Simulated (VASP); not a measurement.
Input of a VASP 6.6.1 run:

The input INCAR:

```
SYSTEM = Al2O3
PREC     = Accurate       ! precision mode
ENCUT    = 600            ! plane-wave cutoff, eV
EDIFF    = 1E-6           ! SCF threshold, eV
ISMEAR   = 0              ! smearing method
SIGMA    = 0.01           ! smearing width, eV
LREAL    = Auto         
LASPH    = .TRUE.         ! aspherical terms in the spheres
NELM     = 120            ! most SCF steps
ALGO     = Normal         ! electronic algorithm
ISIF     = 2              ! what is computed and relaxed
LWAVE    = .FALSE.        ! write WAVECAR
LCHARG   = .FALSE.        ! write CHGCAR
GGA      = PE             ! functional
NBANDS   = 122            ! bands
GGA_COMPAT= .FALSE.
```

The input KPOINTS:

```
Automatic mesh
0
G
  1 1 1
  0 0 0
```

File POSCAR:

```
Al2O3
1.0
    2.4039417622      1.3879164235      4.3742070937
   -4.8078835245      2.7758328471      8.7484141875
    0.0000000000     -5.5516656942      8.7484141875
Al O
16 24
Direct
    0.6478877067      0.3239438534      0.3239438534
    0.8521122933      0.4260561466      0.4260561466
    0.1478877067      0.0739438534      0.0739438534
    0.3521122933      0.1760561466      0.1760561466
    0.6478877067      0.3239438534      0.8239438534
    0.8521122933      0.4260561466      0.9260561466
    0.1478877067      0.0739438534      0.5739438534
    0.3521122933      0.1760561466      0.6760561466
    0.6478877067      0.8239438534      0.3239438534
    0.8521122933      0.9260561466      0.4260561466
    0.1478877067      0.5739438534      0.0739438534
    0.3521122933      0.6760561466      0.1760561466
    0.6478877067      0.8239438534      0.8239438534
    0.8521122933      0.9260561466      0.9260561466
    0.1478877067      0.5739438534      0.5739438534
    0.3521122933      0.6760561466      0.6760561466
    0.4438508614      0.0280745693      0.3750000000
    0.9438508614      0.1250000000      0.2780745693
    0.0561491386      0.3750000000      0.2219254307
    0.7500000000      0.2219254307      0.0280745693
    0.2500000000      0.2780745693      0.4719254307
    0.5561491386      0.4719254307      0.1250000000
    0.4438508614      0.0280745693      0.8750000000
    0.9438508614      0.1250000000      0.7780745693
    0.0561491386      0.3750000000      0.7219254307
    0.7500000000      0.2219254307      0.5280745693
    0.2500000000      0.2780745693      0.9719254307
    0.5561491386      0.4719254307      0.6250000000
    0.4438508614      0.5280745693      0.3750000000
    0.9438508614      0.6250000000      0.2780745693
    0.0561491386      0.8750000000      0.2219254307
    0.7500000000      0.7219254307      0.0280745693
    0.2500000000      0.7780745693      0.4719254307
    0.5561491386      0.9719254307      0.1250000000
    0.4438508614      0.5280745693      0.8750000000
    0.9438508614      0.6250000000      0.7780745693
    0.0561491386      0.8750000000      0.7219254307
    0.7500000000      0.7219254307      0.5280745693
    0.2500000000      0.7780745693      0.9719254307
    0.5561491386      0.9719254307      0.6250000000
```

Potentials or basis: VASP PAW PBE potentials, release 64 (Al, O).

The run is started by

```sh
$ cat potpaw_PBE.64/Al/POTCAR potpaw_PBE.64/O/POTCAR > POTCAR
$ mpirun -np 1 vasp_gam > vasp.out
```

Estimate the band gap on the k mesh.

5.82 eV.

Predict the largest force.

0.752 eV/Å.

What does it give for the pressure?

0.0 GPa.

Forces on the atoms (eV/Å):
```
Al   0.000 -0.086 -0.037
Al   0.074 -0.043  0.037
Al  -0.074  0.043 -0.037
Al   0.000  0.086  0.037
Al   0.000 -0.086 -0.037
Al   0.074 -0.043  0.037
Al  -0.074  0.043 -0.037
Al   0.000  0.086  0.037
Al   0.000 -0.086 -0.037
Al   0.074 -0.043  0.037
Al  -0.074  0.043 -0.037
Al   0.000  0.086  0.037
Al   0.000 -0.086 -0.037
Al   0.074 -0.043  0.037
Al  -0.074  0.043 -0.037
Al   0.000  0.086  0.037
O    0.229 -0.400  0.027
O   -0.232  0.398  0.027
O    0.232 -0.398 -0.027
O    0.376 -0.652  0.000
O   -0.376  0.652  0.000
O   -0.229  0.400 -0.027
O    0.229 -0.400  0.027
O   -0.232  0.398  0.027
O    0.232 -0.398 -0.027
O    0.376 -0.652  0.000
O   -0.376  0.652  0.000
O   -0.229  0.400 -0.027
O    0.229 -0.400  0.027
O   -0.232  0.398  0.027
O    0.232 -0.398 -0.027
O    0.376 -0.652  0.000
O   -0.376  0.652  0.000
O   -0.229  0.400 -0.027
O    0.229 -0.400  0.027
O   -0.232  0.398  0.027
O    0.232 -0.398 -0.027
O    0.376 -0.652  0.000
O   -0.376  0.652  0.000
O   -0.229  0.400 -0.027
```

Caveat: the k points lie up to 1.22 Å⁻¹ apart. A k mesh can miss the band edges.

Run time: the PBE single point behind this (40 atoms in its input) took 3.2 min (wall time) on one MPI rank of Intel Xeon (Emerald Rapids). The host was shared, so the time is rough.
